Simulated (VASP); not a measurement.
## GeSe5: single point with PBE

Crystal: GeSe5.

```
Ge Se
1.0
     0.00000    4.02860    4.02860
     4.02860    0.00000    4.02860
     4.02860    4.02860    0.00000
Ge Se
1 5
Direct
  0.00000 0.00000 0.00000
  0.25000 0.25000 0.25000
  0.14529 0.61824 0.61824
  0.61824 0.61824 0.61824
  0.61824 0.14529 0.61824
  0.61824 0.61824 0.14529
```

The cell was generated, and may not be a known phase.

| Item | Value |
| --- | --- |
| Program | VASP 6.6.1 |
| Task | single point |
| Functional | PBE |
| Potentials or basis | VASP PAW PBE potentials, release 64 (Ge_d, Se) |
| Cutoff | 500 eV |
| k mesh | 3 × 3 × 3 |
| Occupations | gaussian, width 0.2 eV |
| Spin | no spin polarisation |

```json
{"Pressure": "0.2 GPa", "Largest force": "0.070 eV/Å", "Band gap on the k mesh": "zero (bands 22 and 23 overlap by 1.63 eV)"}
```

Forces on the atoms (eV/Å):
```
Ge   0.000  0.000  0.000
Se   0.000  0.000  0.000
Se   0.040 -0.040 -0.040
Se   0.040  0.040  0.040
Se  -0.040  0.040 -0.040
Se  -0.040 -0.040  0.040
```

Levels at points of the mesh, in eV from the Fermi level:
| k point | band 18 | band 19 | band 20 | band 21 | band 22 | band 23 | band 24 | band 25 | band 26 | band 27 |
| --- | --- | --- | --- | --- | --- | --- | --- | --- | --- | --- |
| (0.00, 0.00, 0.00) | -2.03 | -2.03 | -2.03 | 1.35 | 1.35 | 1.35 | 1.69 | 1.69 | 1.69 | 4.02 |

Run time: 38 s on 1 thread of Intel Xeon 8481C, on a shared host, peak memory 0.24 GiB.

Caveat: the k points lie up to 0.45 Å⁻¹ apart, too coarse for converged energies and pressures of a metal.
